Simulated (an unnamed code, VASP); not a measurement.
## One calculation of NbCuP2, two programs

```
Nb Cu P
1.0
     3.57021    0.00000    0.00000
    -1.78510    3.09189    0.00000
     0.00000    0.00000    5.53317
Nb Cu P
1 1 2
Direct
  0.33333 0.66667 0.50000
  0.33333 0.66667 0.00000
  0.00000 0.00000 0.76897
  0.00000 0.00000 0.23103
```

Alike in both runs: task relaxation of cell and atoms; functional PBE; k mesh 18 × 18 × 8; occupations fermi-dirac, width 0.15 eV; no spin polarisation.

|  | VASP | unnamed code |
| --- | --- | --- |
| version | VASP 6.6.1 | unnamed code |
| potentials or method | VASP PAW PBE potentials, release 64 (Nb_sv, Cu, P) | scalar-relativistic, plane waves, PAW |
| plane-wave cutoff (eV) | 600 | 420 |
| valence electrons in the cell | 34 | 42 |

VASP gave:

* gap on the k mesh at the Fermi level, each at its own relaxed structure (eV): none
* relaxed volume (Å³/atom): 15.29
* relaxed length of the cell vector where the two differ most in proportion (Å): 5.538

Question: Which values does the unnamed code return?

Answer: gap on the k mesh at the Fermi level, each at its own relaxed structure (eV): none; relaxed volume (Å³/atom): 15.29; relaxed length of the cell vector where the two differ most in proportion (Å): 5.543.

A gap of «none» marks a metal or a gap that the smearing closes. VASP's potentials hold 34 valence electrons a cell and the unnamed code's 42, so a difference there can come from the potentials and not from the codes.

Cost of the runs:

|  | VASP | unnamed code |
| --- | --- | --- |
| wall time | not given | 145 s |
| run on | 1 core | 1 thread |
| processor | Intel Xeon Platinum 8488C (Sapphire Rapids) | Arm Neoverse V2 |
| launch command | `mpirun -np 1 vasp_std > vasp.out` | `dft run input.yaml --threads 1 --pin off --max-ram 2048MiB --backend cpu --events-out ev --progress --plain --runs-dir out` |

Each run was timed once on a host shared with other jobs, which can slow it. The unnamed code's time covers its whole relaxation, of 5 steps. The unnamed code was a development build. These times show the scale of the cost.
